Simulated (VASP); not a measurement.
# MgO in VASP: further runs, part 2 of 2

VASP 6.6.1. Earlier steps stand in the parts before.

## 3. Single point, LDA

INCAR reads:

```
ALGO = Normal ; DIPOL = 0.5 0.5 0.500
EDIFF = 1E-6 ; ENCUT = 520
GGA_COMPAT = False ; IDIPOL = 3
ISIF = 2 ; ISMEAR = 0
LASPH = True ; LCHARG = True
LDIPOL = True ; LELF = True
LREAL = False ; LVACPOTAV = True
LVHAR = True ; LWAVE = False
NBANDS = 11 ; NELM = 120
NELMDL = -8 ; PREC = Accurate
SIGMA = 0.02
```

KPOINTS reads:

```
k-points
0
Gamma
  9 9 1
```

POSCAR reads:

```
MgO
1.0
    3.2910000000      0.0000000000      0.0000000000
   -1.6455000000      2.8500896038      0.0000000000
    0.0000000000      0.0000000000     28.0000000000
Mg O
1 1
Direct
    0.3333333333      0.6666666667      0.5025535714
    0.6666666667      0.3333333333      0.4974464286
```

Potentials or basis: VASP PAW LDA potentials, release 64 (Mg, O).

Started as:

```bash
cat potpaw_LDA.64/Mg/POTCAR potpaw_LDA.64/O/POTCAR > POTCAR
mpirun -np 1 vasp_std > vasp.out
```

OUTCAR:

```text
EDIFF = 1E-6
   ENCUT = 520
   ISIF = 2
   ISMEAR = 0
   LASPH = True
   LREAL = False
   NELM = 120
   NELMDL = -8
   PREC = Accurate

 ion  position               nearest neighbor table
   1  0.333  0.667  0.503-   2 1.91   2 1.91   2 1.91
   2  0.667  0.333  0.497-   1 1.91   1 1.91   1 1.91

  LATTYP: Found a hexagonal cell.
 ALAT       =     3.2910000000
 C/A-ratio  =     8.5080522637

  Lattice vectors:

 A1 = (   3.2910000000,   0.0000000000,   0.0000000000)
 A2 = (  -1.6455000000,   2.8500896038,   0.0000000000)
[... 341 lines left out ...]

  FORCE on cell =-STRESS in cart. coord.  units (eV):
  Direction    XX          YY          ZZ          XY          YZ          ZX
  --------------------------------------------------------------------------------------
  -------------------------------------------------------------------------------------
  Total       -1.1661555     -1.1661555     -0.1289171     -0.0000000      0.0000000      0.0000000
  in kB       -7.1141436     -7.1141436     -0.7864603     -0.0000000      0.0000000      0.0000000
  external PRESSURE =      -5.0049159 kB  Pullay stress =       0.0000000 kB

 VOLUME and BASIS-vectors are now :
 -----------------------------------------------------------------------------
  energy-cutoff  :      520.00
  volume of cell :      262.63
      direct lattice vectors                 reciprocal lattice vectors
     3.291000000  0.000000000  0.000000000     0.303859009  0.175433081  0.000000000
    -1.645500000  2.850089604  0.000000000     0.000000000  0.350866162  0.000000000
     0.000000000  0.000000000 28.000000000     0.000000000  0.000000000  0.035714286

 POSITION                                       TOTAL-FORCE (eV/Angst)
 -----------------------------------------------------------------------------------
     -0.00000      1.90006     14.07150        -0.000000      0.000000     -0.772889
      1.64550      0.95003     13.92850         0.000000     -0.000000      0.772889
 -----------------------------------------------------------------------------------
    total drift:                               -0.000000      0.000000     -0.000320

  FREE ENERGIE OF THE ION-ELECTRON SYSTEM (eV)
  ---------------------------------------------------
  free  energy   TOTEN  =       -11.9771658567 eV

  energy  without entropy=      -11.9771658567  energy(sigma->0) =      -11.97716586

 vacuum level on the upper side and lower side of the slab        -0.086         1.291
```

OSZICAR:

```text
N       E                     dE             d eps       ncg     rms          rms(c)
DAV:   1     0.686464988011E+02    0.68646E+02   -0.24507E+03   272   0.461E+02
DAV:   2    -0.367489821826E+01   -0.72321E+02   -0.62662E+02   409   0.969E+01
DAV:   3    -0.151246186991E+02   -0.11450E+02   -0.11429E+02   318   0.588E+01
[... 16 lines left out ...]
DAV:  20    -0.119771260751E+02   -0.77192E-04   -0.11361E-05   301   0.113E-02    0.181E-03
DAV:  21    -0.119771544646E+02   -0.28389E-04   -0.27741E-06   298   0.612E-03    0.136E-03
DAV:  22    -0.119771607449E+02   -0.62804E-05   -0.44009E-07   307   0.285E-03    0.318E-04
DAV:  23    -0.119771651125E+02   -0.43675E-05   -0.96801E-08   302   0.113E-03    0.329E-04
DAV:  24    -0.119771658567E+02   -0.74425E-06   -0.37436E-08   307   0.704E-04
   1 F= -.11977166E+02 E0= -.11977166E+02  d E =-.755627E-20
```

stdout:

```text
POSCAR found type information on POSCAR MgO
 POSCAR found :  2 types and       2 ions
 scaLAPACK will be used
 LDA part: xc-table for (Slater(with rela. corr.)+CA(PZ))
 , standard interpolation
 POSCAR, INCAR and KPOINTS ok, starting setup
 FFT: planning ... GRIDC
 FFT: planning ... GRID_SOFT
 FFT: planning ... GRID
 WAVECAR not read
 entering main loop
 -----------------------------------------------------------------------------
|                                                                             |
|           W    W    AA    RRRRR   N    N  II  N    N   GGGG   !!!           |
|           W    W   A  A   R    R  NN   N  II  NN   N  G    G  !!!           |
|           W    W  A    A  R    R  N N  N  II  N N  N  G       !!!           |
|           W WW W  AAAAAA  RRRRR   N  N N  II  N  N N  G  GGG   !            |
|           WW  WW  A    A  R   R   N   NN  II  N   NN  G    G                |
|           W    W  A    A  R    R  N    N  II  N    N   GGGG   !!!           |
|                                                                             |
|     Did not find any points to average over, which means that no vacuum     |
|     field-free region was found. Please increase the size of  your cell     |
|     in the dimension of the dipole correction to obtain accurate            |
|     workfunction values.                                                    |
|                                                                             |
 -----------------------------------------------------------------------------
```

Run time: 52 s. Hardware: 1 thread of AMD EPYC 7R43 (Zen 3), shared host; peak memory 0.24 GiB.

What came out:

```yaml
Free_energy: -11.9772 eV
Largest_force: 0.773 eV/Å
Band_gap_on_the_k_mesh: 3.18 eV, indirect (least direct gap 3.50 eV)
```

Forces on the atoms (eV/Å):
```
Mg   0.000  0.000 -0.773
O    0.000  0.000  0.773
```

## 4. Single point, LDA

INCAR reads:

```
SYSTEM = MgO
PREC     = Accurate       ! precision mode
ENCUT    = 520            ! plane-wave cutoff, eV
EDIFF    = 1E-6           ! SCF threshold, eV
ISMEAR   = 0              ! smearing method
SIGMA    = 0.02           ! smearing width, eV
LREAL    = .False.        ! projectors in reciprocal space
LASPH    = .True.         ! aspherical terms in the spheres
NELM     = 120            ! most SCF steps
ALGO     = Normal         ! electronic algorithm
ISIF     = 2              ! what is computed and relaxed
LWAVE    = .False.        ! write WAVECAR
LCHARG   = .False.        ! write CHGCAR
LDIPOL   = .True.       
IDIPOL   = 3            
DIPOL    = 0.5 0.5 0.500
NBANDS   = 11             ! bands
GGA_COMPAT= .False.      
NELMDL   = -8
```

KPOINTS reads:

```
regular mesh
0
Gamma
  9 9 1
  0 0 0
```

POSCAR reads:

```
MgO
1.0
    3.2910000000      0.0000000000      0.0000000000
   -1.6455000000      2.8500896038      0.0000000000
    0.0000000000      0.0000000000     28.0000000000
Mg O
1 1
Direct
    0.3333333333      0.6666666667      0.5076607143
    0.6666666667      0.3333333333      0.4923392857
```

Started as:

```bash
cat potpaw_LDA.64/Mg/POTCAR potpaw_LDA.64/O/POTCAR > POTCAR
mpirun -np 1 vasp_std > vasp.out
```

Run time: 58 s. Hardware: 1 thread of AMD EPYC 7R43 (Zen 3), shared host; peak memory 0.23 GiB.

Results (log left out):

| Quantity | Value |
| --- | --- |
| Free energy | -11.5375 eV |
| Largest force | 2.293 eV/Å |
| Band gap on the k mesh | 2.22 eV, indirect (least direct gap 2.30 eV) |

Forces on the atoms (eV/Å):
```
Mg   0.000  0.000 -2.293
O    0.000  0.000  2.293
```

Levels at points of the mesh, in eV from the valence-band top:
```csv
k point,band 1,band 2,band 3,band 4,band 5,band 6,band 7,band 8
"(0.00, 0.00, 0.00)",-14.92,-1.22,-0.09,-0.09,2.22,4.30,4.81,5.70
```

## 5. Single point, LDA

INCAR reads:

```
SYSTEM = MgO
PREC = Accurate
ENCUT = 520
EDIFF = 1E-6
ISMEAR = 0
SIGMA = 0.02
LREAL = .FALSE.
LASPH = .TRUE.
NELM = 120
ALGO = Normal
ISIF = 2
LWAVE = .FALSE.
LCHARG = .TRUE.
LDIPOL = .TRUE.
IDIPOL = 3
DIPOL = 0.5 0.5 0.500
LELF = .TRUE.
LVHAR = .TRUE.
LVACPOTAV = .TRUE.
NBANDS = 11
GGA_COMPAT = .FALSE.
NELMDL = -8
```

KPOINTS reads:

```
Automatic mesh
0
G
  9 9 1
  0 0 0
```

POSCAR reads:

```
MgO
1.0
    3.2910000000      0.0000000000      0.0000000000
   -1.6455000000      2.8500896038      0.0000000000
    0.0000000000      0.0000000000     28.0000000000
Mg O
1 1
Direct
    0.3333333333      0.6666666667      0.5127500000
    0.6666666667      0.3333333333      0.4872500000
```

Started as:

```bash
cat potpaw_LDA.64/Mg/POTCAR potpaw_LDA.64/O/POTCAR > POTCAR
mpirun -np 1 vasp_std > vasp.out
```

Wall time 65 s (1 thread of AMD EPYC 7R43 (Zen 3), shared host); peak memory 0.24 GiB.

Results (log left out):

* Free energy: -10.6776 eV
* Largest force: 3.718 eV/Å
* Band gap on the k mesh: 1.11 eV, direct

Forces in eV/Å, atoms in the order of the input:
```
Mg   0.000  0.000 -3.718
O    0.000  0.000  3.718
```

Levels at points of the mesh, in eV from the valence-band top:
| k point | band 1 | band 2 | band 3 | band 4 | band 5 | band 6 | band 7 | band 8 |
| --- | --- | --- | --- | --- | --- | --- | --- | --- |
| (0.00, 0.00, 0.00) | -15.03 | -1.91 | 0.00 | 0.00 | 1.11 | 3.40 | 3.96 | 4.92 |
